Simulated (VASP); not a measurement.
Here is a VASP 6.6.1 calculation.

The input INCAR:

```
SYSTEM = As
ALGO = Normal ; DIPOL = 0.5 0.5 0.289
EDIFF = 1E-6 ; ENCUT = 400
GGA_COMPAT = .FALSE. ; IDIPOL = 3
ISIF = 2 ; ISMEAR = 0
LASPH = .TRUE. ; LCHARG = .FALSE.
LDIPOL = .TRUE. ; LREAL = .FALSE.
LWAVE = .FALSE. ; NBANDS = 12
NELM = 120 ; NELMDL = -8
PREC = Accurate ; SIGMA = 0.03
```

The input KPOINTS:

```
k-points
0
G
  12 12 1
  0 0 0
```

Contents of POSCAR:

```
As
1.0
    3.5128968220      0.0000000000      0.0000000000
   -1.7564484110      3.0422578887      0.0000000000
    0.0000000000      0.0000000000     26.6000000028
As
2
Direct
    0.3333333333      0.6666666667      0.2634995695
    0.6666666667      0.3333333333      0.3154477989
```

Potentials or basis: VASP PAW LDA potentials, release 64 (As).

Run with:

```bash
$ cat potpaw_LDA.64/As/POTCAR > POTCAR
$ mpirun -np 1 vasp_std > vasp.out
```

Task: Predict the largest force.

Result: 0.131 eV/Å.

Task: Predict the band gap on the k mesh.

Result: 1.43 eV (least direct gap 2.11 eV).

Forces in eV/Å, atoms in the order of the input:
```
As   0.000  0.000 -0.131
As   0.000  0.000  0.131
```

Time and hardware: the LDA single point behind this (2 atoms in its input) needed 63 s (wall time) on one MPI rank of Intel Xeon 8481C. The host was shared with other jobs.
